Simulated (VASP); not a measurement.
# CdP3 (P6_3/mmc) in VASP: single point with PBE

Aim: the single point of CdP3 with PBE.

Everything below comes from runs of VASP 6.6.1. Logs are shortened: lines on timing, memory, paths and dates and some standing lists are left out, and cuts for length are marked.

### Step 1. The cell of the first run

The structure is hexagonal, space group P6_3/mmc (No. 194). Conventional cell: a = 7.116 Å, b = 7.116 Å, c = 5.151 Å, α = 90.00°, β = 90.00°, γ = 120.00°. Cd (site symmetry -6m2) has 12 P at 3.64 to 3.83 Å and 6 Cd at 4.85 Å within 4.9 Å. P (site symmetry mm2) has 6 P at 2.20 to 2.87 Å within 2.9 Å.

### Step 2. Single point, PBE

INCAR reads:

```
  PREC = Accurate
  ENCUT = 520
  EDIFF = 1E-6
  ISMEAR = 0
  SIGMA = 0.1
  LREAL = F
  LASPH = T
  NELM = 100
  ALGO = Fast
  ISIF = 2
  LWAVE = F
  LCHARG = T
  GGA = PE
  LELF = T
  LVHAR = T
  NBANDS = 37
```

KPOINTS reads:

```
Automatic mesh
0
Gamma
  6 6 8
```

POSCAR reads:

```
CdP3
1.0
    7.1159935289      0.0000000000      0.0000000000
   -3.5579967644      6.1626311692      0.0000000000
    0.0000000000      0.0000000000      5.1512256930
Cd P
2 6
Direct
    0.3333333333      0.6666666667      0.2500000000
    0.6666666667      0.3333333333      0.7500000000
    0.8970768686      0.7941537371      0.2500000000
    0.1029231314      0.8970768686      0.7500000000
    0.2058462629      0.1029231314      0.2500000000
    0.1029231314      0.2058462629      0.7500000000
    0.8970768686      0.1029231314      0.2500000000
    0.7941537371      0.8970768686      0.7500000000
```

Potentials or basis: VASP PAW PBE potentials, release 64 (Cd, P).

Run with:

```
$ cat potpaw_PBE.64/Cd/POTCAR potpaw_PBE.64/P/POTCAR > POTCAR
$ mpirun -np 1 vasp_std > vasp.out
```

OUTCAR:

```text
PREC = Accurate
   ENCUT = 520
   EDIFF = 1E-6
   ISMEAR = 0
   LREAL = F
   LASPH = T
   NELM = 100
   ISIF = 2
   GGA = PE

 ion  position               nearest neighbor table
   1  0.333  0.667  0.250-
   2  0.667  0.333  0.750-
   3  0.897  0.794  0.250-   7 2.20   5 2.20   4 2.87   4 2.87   8 2.87   8 2.87
   4  0.103  0.897  0.750-   6 2.20   8 2.20   5 2.87   5 2.87   3 2.87   3 2.87
   5  0.206  0.103  0.250-   7 2.20   3 2.20   4 2.87   4 2.87   6 2.87   6 2.87
   6  0.103  0.206  0.750-   4 2.20   8 2.20   7 2.87   7 2.87   5 2.87   5 2.87
   7  0.897  0.103  0.250-   3 2.20   5 2.20   8 2.87   8 2.87   6 2.87   6 2.87
   8  0.794  0.897  0.750-   4 2.20   6 2.20   7 2.87   7 2.87   3 2.87   3 2.87

  LATTYP: Found a hexagonal cell.
 ALAT       =     7.1159935289
 C/A-ratio  =     0.7238940946

  Lattice vectors:

 A1 = (   7.1159935289,   0.0000000000,   0.0000000000)
 A2 = (  -3.5579967644,   6.1626311692,   0.0000000000)
 A3 = (   0.0000000000,   0.0000000000,   5.1512256930)

Analysis of symmetry for initial positions (statically):
=====================================================================
 Subroutine PRICEL returns:
 Original cell was already a primitive cell.

 Routine SETGRP: Setting up the symmetry group for a
 hexagonal supercell.

 Subroutine GETGRP returns: Found 24 space group operations
 (whereof 12 operations were pure point group operations)
 out of a pool of 24 trial point group operations.

The static configuration has the point symmetry D_3d.
 The point group associated with its full space group is D_6h.

Analysis of symmetry for dynamics (positions and initial velocities):
=====================================================================
 Subroutine PRICEL returns:
 Original cell was already a primitive cell.

 Routine SETGRP: Setting up the symmetry group for a
 hexagonal supercell.

 Subroutine GETGRP returns: Found 24 space group operations
 (whereof 12 operations were pure point group operations)
 out of a pool of 24 trial point group operations.

The dynamic configuration has the point symmetry D_3d.
 The point group associated with its full space group is D_6h.

 Subroutine INISYM returns: Found 24 space group operations
 (whereof 12 operations are pure point group operations),
 and found     1 'primitive' translations

----------------------------------------------------------------------------------------

                                     Primitive cell

  volume of cell :     225.8980

  direct lattice vectors                    reciprocal lattice vectors
     7.115993529  0.000000000  0.000000000     0.140528515  0.081134176  0.000000000
    -3.557996764  6.162631169  0.000000000     0.000000000  0.162268351  0.000000000
     0.000000000  0.000000000  5.151225693     0.000000000  0.000000000  0.194128555

  length of vectors
     7.115993529  7.115993529  5.151225693     0.162268351  0.162268351  0.194128555

  position of ions in fractional coordinates (direct lattice)
     0.333333333  0.666666667  0.250000000
     0.666666667  0.333333333  0.750000000
     0.897076869  0.794153737  0.250000000
     0.102923131  0.897076869  0.750000000
     0.205846263  0.102923131  0.250000000
     0.102923131  0.205846263  0.750000000
     0.897076869  0.102923131  0.250000000
     0.794153737  0.897076869  0.750000000

  ion indices of the primitive-cell ions
   primitive index   ion index
                 1           1
                 2           2
                 3           3
                 4           4
                 5           5
                 6           6
                 7           7
                 8           8

----------------------------------------------------------------------------------------

 KPOINTS: Automatic mesh

Automatic generation of k-mesh.
 Grid dimensions read from file:
 generate k-points for:    6    6    8

 Generating k-lattice:

  Cartesian coordinates                     Fractional coordinates (reciprocal lattice)
     0.023421419  0.013522363  0.000000000     0.166666667  0.000000000  0.000000000
     0.000000000  0.027044725  0.000000000     0.000000000  0.166666667  0.000000000
     0.000000000  0.000000000  0.024266069     0.000000000  0.000000000  0.125000000

  Length of vectors
     0.027044725  0.027044725  0.024266069

  Shift w.r.t. Gamma in fractional coordinates (k-lattice)
     0.000000000  0.000000000  0.000000000

 Subroutine IBZKPT returns following result:
 ===========================================

 Found     35 irreducible k-points:

 Following reciprocal coordinates:
            Coordinates               Weight
  0.000000  0.000000  0.000000      1.000000
  0.166667  0.000000  0.000000      6.000000
  0.333333  0.000000  0.000000      6.000000
  0.500000  0.000000  0.000000      3.000000
  0.166667  0.166667  0.000000      6.000000
  0.333333  0.166667  0.000000     12.000000
[... 16 lines left out ...]
  0.166667  0.000000  0.375000     12.000000
  0.333333  0.000000  0.375000     12.000000
 [... further k-points ...]
   k-points           NKPTS =     35   k-points in BZ     NKDIM =     35   number of bands    NBANDS=     37
   number of dos      NEDOS =    301   number of ions     NIONS =      8
   total plane-waves  NPLWV = 116640
   dimension x,y,z NGX =    54 NGY =   54 NGZ =   40
   dimension x,y,z NGXF=   108 NGYF=  108 NGZF=   80
   ions per type =               2   6
   NGX,Y,Z   is equivalent  to a cutoff of  12.62, 12.62, 12.91 a.u.
   NGXF,Y,Z  is equivalent  to a cutoff of  25.23, 25.23, 25.82 a.u.
 SYSTEM =  unknown system
   PREC   = accura    normal or accurate (medium, high low for compatibility)
   ISTART =      0    job   : 0-new  1-cont  2-samecut
   ICHARG =      2    charge: 1-file 2-atom 10-const
   ISPIN  =      1    spin polarized calculation?
   LNONCOLLINEAR =      F non collinear calculations
   LSORBIT =      F    spin-orbit coupling
   LASPH  =      T    aspherical Exc in radial PAW
   ENCUT  =  520.0 eV  38.22 Ry    6.18 a.u.  13.23 13.23  9.58*2*pi/ulx,y,z
   NELM   =    100;   NELMIN=  2; NELMDL= -5     # of ELM steps
   EDIFF  = 0.1E-05   stopping-criterion for ELM
   LREAL  =      F    real-space projection
   EDIFFG = 0.1E-04   stopping-criterion for IOM
   NSW    =      0    number of steps for IOM
   IBRION =     -1    ionic relax: 0-MD 1-quasi-New 2-CG
   NFREE  =      0    steps in history (QN), initial steepest desc. (CG)
   ISIF   =      2    stress and relaxation
   ISYM   =      2    0-nonsym 1-usesym 2-fastsym
   POTIM  = 0.5000    time-step for ionic-motion
   TEBEG  =    0.0;   TEEND  =   0.0 temperature during run
   PSTRESS=    0.0 pullay stress
   NELECT =      54.0000    total number of electrons
   NUPDOWN=      -1.0000    fix difference up-down
   EMIN   =  10.00;   EMAX   =-10.00  energy-range for DOS
   EFERMI =   0.00;   METHOD = LEGACY
   ISMEAR =     0;   SIGMA  =   0.10  broadening in eV -4-tet -1-fermi 0-gaus
   EFERMI_NEDOS =   21; number of points for ismear=-14 and -15
   IALGO  =     68    algorithm
   IMIX   =      4    mixing-type and parameters
     AMIX     =   0.40;   BMIX     =  1.00
     AMIX_MAG =   1.60;   BMIX_MAG =  1.00
  volume/ion in A,a.u.               =      28.24       190.55
  Fermi-wavevector in a.u.,A,eV,Ry     =   1.016019  1.919998 14.045231  1.032295
  Thomas-Fermi vector in A             =   2.149339
   LORBIT       =      0    0 simple, 1 ext, 2 COOP (PROOUT), +10 PAW based schemes
   GGA     = PE    functional components
   LHFCALC =     F    Hartree Fock is set to
   AEXX    =    0.0000 exact exchange contribution
   IVDW    =     0    specifies the selected vdW correction
   LEPSILON=     F    determine dielectric tensor
   LRPA    =     F    only Hartree local field effects (RPA)
 non-spin polarized calculation
 RMM-DIIS sequential band-by-band and
 Gauss-broadening in eV      SIGMA  =   0.10
  energy-cutoff  :      520.00
  volume of cell :      225.90
 maximum number of plane-waves:      6128
 NGX is ok and might be reduce to    54

 number of electron      53.9999992 magnetization

 Free energy of the ion-electron system (eV)
  ---------------------------------------------------
  ext. energy  EPLUGINS =         0.00000000
  ---------------------------------------------------
  free energy    TOTEN  =       -30.26357405 eV

  energy without entropy =      -30.24213319  energy(sigma->0) =      -30.25285362

 E-fermi :   2.3613     XC(G=0):  -8.3461

 val. band max:        2.3416343157   @ k =   0.0000   0.0000   0.3750
 cond. band min:       2.7066585583   @ k =   0.5000   0.0000   0.0000
 fundamental gap:      0.3650242425
 Fermi energy:         2.3613112223

 k-point     1 :       0.0000    0.0000    0.0000
  band No.  band energies     occupation
      1     -13.2524      2.00000
      2     -10.2264      2.00000
      3      -7.8889      2.00000
      4      -7.8889      2.00000
      5      -5.2897      2.00000
      6      -5.2897      2.00000
[... 29 lines left out ...]
     36       5.6774      0.00000
     37       6.4587      0.00000

 k-point     2 :       0.1667    0.0000    0.0000
  band No.  band energies     occupation
      1     -13.2506      2.00000
      2     -10.2252      2.00000
      3      -7.9066      2.00000
      4      -7.8901      2.00000
      5      -5.3022      2.00000
      6      -5.2774      2.00000
[... 29 lines left out ...]
     36       6.1776      0.00000
     37       6.4496      0.00000
[... 838 lines left out ...]
     36       5.5371      0.00000
     37       5.7821      0.00000

 k-point    24 :       0.3333    0.0000    0.3750
  band No.  band energies     occupation
      1     -12.6082      2.00000
      2     -11.5653      2.00000
      3      -7.3010      2.00000
      4      -7.2577      2.00000
      5      -6.2671      2.00000
      6      -6.2294      2.00000
[... 29 lines left out ...]
     36       5.6697      0.00000
     37       5.8776      0.00000

 [... further k-points ...]

------------------------ aborting loop because EDIFF is reached ----------------------------------------

  FORCE on cell =-STRESS in cart. coord.  units (eV):
  Direction    XX          YY          ZZ          XY          YZ          ZX
  --------------------------------------------------------------------------------------
  -------------------------------------------------------------------------------------
  Total       -0.3334002     -0.3334002     -0.0378095     -0.0000000     -0.0000000      0.0000000
  in kB       -2.3646353     -2.3646353     -0.2681635     -0.0000000     -0.0000000      0.0000000
  external PRESSURE =      -1.6658114 kB  Pullay stress =       0.0000000 kB

 VOLUME and BASIS-vectors are now :
 -----------------------------------------------------------------------------
  energy-cutoff  :      520.00
  volume of cell :      225.90
      direct lattice vectors                 reciprocal lattice vectors
     7.115993529  0.000000000  0.000000000     0.140528515  0.081134176  0.000000000
    -3.557996764  6.162631169  0.000000000     0.000000000  0.162268351  0.000000000
     0.000000000  0.000000000  5.151225693     0.000000000  0.000000000  0.194128555

 POSITION                                       TOTAL-FORCE (eV/Angst)
 -----------------------------------------------------------------------------------
     -0.00000      4.10842      1.28781        -0.000000      0.000000      0.000000
      3.55800      2.05421      3.86342        -0.000000     -0.000000      0.000000
      3.55800      4.89408      1.28781         0.000000      0.101703      0.000000
     -2.45940      5.52835      3.86342        -0.088078      0.050852      0.000000
      1.09860      0.63428      1.28781        -0.088078     -0.050852      0.000000
     -0.00000      1.26855      3.86342        -0.000000     -0.101703     -0.000000
      6.01739      0.63428      1.28781         0.088078     -0.050852     -0.000000
      2.45940      5.52835      3.86342         0.088078      0.050852     -0.000000
 -----------------------------------------------------------------------------------
    total drift:                               -0.000000      0.000000     -0.000000

  FREE ENERGIE OF THE ION-ELECTRON SYSTEM (eV)
  ---------------------------------------------------
  free  energy   TOTEN  =       -30.2635740459 eV

  energy  without entropy=      -30.2421331864  energy(sigma->0) =      -30.25285362
```

Run time: 11 min. Hardware: 1 thread of Oxide Virtual Turin-like, shared host; peak memory 0.43 GiB.

Results:

```
Free energy            : -30.2636 eV
Pressure               : -0.2 GPa
Largest force          : 0.102 eV/Å
Band gap on the k mesh : zero (bands 27 and 28 overlap by 1.36 eV)
```

Forces on the atoms (eV/Å):
```
Cd   0.000  0.000  0.000
Cd   0.000  0.000  0.000
P    0.000  0.102  0.000
P   -0.088  0.051  0.000
P   -0.088 -0.051  0.000
P    0.000 -0.102  0.000
P    0.088 -0.051  0.000
P    0.088  0.051  0.000
```

The gap in the log of VASP goes by the Fermi energy; the results here count the filled bands.